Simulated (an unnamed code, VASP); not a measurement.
## One calculation of P, two programs

File INCAR:

```
SYSTEM = P
  PREC = Accurate
  ENCUT = 600
  EDIFF = 1E-6
  ISMEAR = 0
  SIGMA = 0.1
  LREAL = .FALSE.
  LASPH = .TRUE.
  NELM = 100
  ALGO = Normal
  ISIF = 3
  LWAVE = .FALSE.
  LCHARG = .FALSE.
  GGA = PE
  IBRION = 2
  NSW = 90
  EDIFFG = -0.04
```

KPOINTS

```
regular mesh
0
G
  6 6 6
  0 0 0
```

Contents of POSCAR:

```
P
1.0
    1.6810550700     -1.9750451500      0.0000000000
    1.6810550700      1.9750451500      0.0000000000
    0.0000000000      0.0000000000      3.4958325500
P
2
Direct
    0.5000000000      0.5000000000      0.2443829100
    0.5000000000      0.5000000000      0.7556170900
```

Input for the unnamed code:

```yaml
crystal:
  lattice:
    - [1.68105507, -1.97504515, 0.0]
    - [1.68105507, 1.97504515, 0.0]
    - [0.0, 0.0, 3.49583255]
  atoms:
    - { symbol: P, position: [0.5, 0.5, 0.24438291] }
    - { symbol: P, position: [0.5, 0.5, 0.75561709] }
basis:
  ecutwfc: 420
kpoints:
  mp_grid: { grid: [6, 6, 6] }
hamiltonian:
  xc: pbe
scf:
  occupations: { method: gaussian, width: 0.1 }
  lower_state_search: "off"
output:
  forces: true
  stress: true
  eigenvalues: true
relax:
  adjacent_minimum: "off"
  f_tol: 0.04
  max_steps: 70
  cell: { stress_tol: 0.4 }
```

Alike in both runs: task relaxation of cell and atoms; functional PBE; k mesh 6 × 6 × 6; occupations gaussian, width 0.1 eV; no spin polarisation.

```csv
,VASP,unnamed code
version,VASP 6.6.1,unnamed code
potentials or method,"VASP PAW PBE potentials, release 64 (P), cutoff 600 eV","scalar-relativistic, plane waves, PAW"
valence electrons in the cell,10,10
```

```csv
,VASP,unnamed code,unnamed code less VASP
"gap on the k mesh at the Fermi level, each at its own relaxed structure (eV)",none,none,-
relaxed volume (Å³/atom),14.64,14.65,+0.014
relaxed length of the cell vector where the two differ most in proportion (Å),4.935,4.945,+0.0093
```

A gap of «none» marks a metal or a gap that the smearing closes.

The k mesh is coarse, so the values compare programs but aren't converged. Noted on VASP's run: the volume moved by over 15 %.

How long it took:

|  | unnamed code | VASP |
| --- | --- | --- |
| wall time | 38 s | not given |
| run on | 1 thread | 1 core |
| processor | Intel Xeon at 2.5 GHz (Skylake/Cascade Lake) | Intel Xeon 8259CL |
| launch command | `dft run input.yaml --threads 1 --pin off --max-ram 2560MiB --backend cpu --events-out ev --progress --plain --runs-dir out` | `mpirun -np 1 vasp_std > vasp.out` |

Each time is that of a single run on a host shared with other jobs, which can slow it. The unnamed code's time covers its whole relaxation, of 18 steps. The unnamed code was a development build.
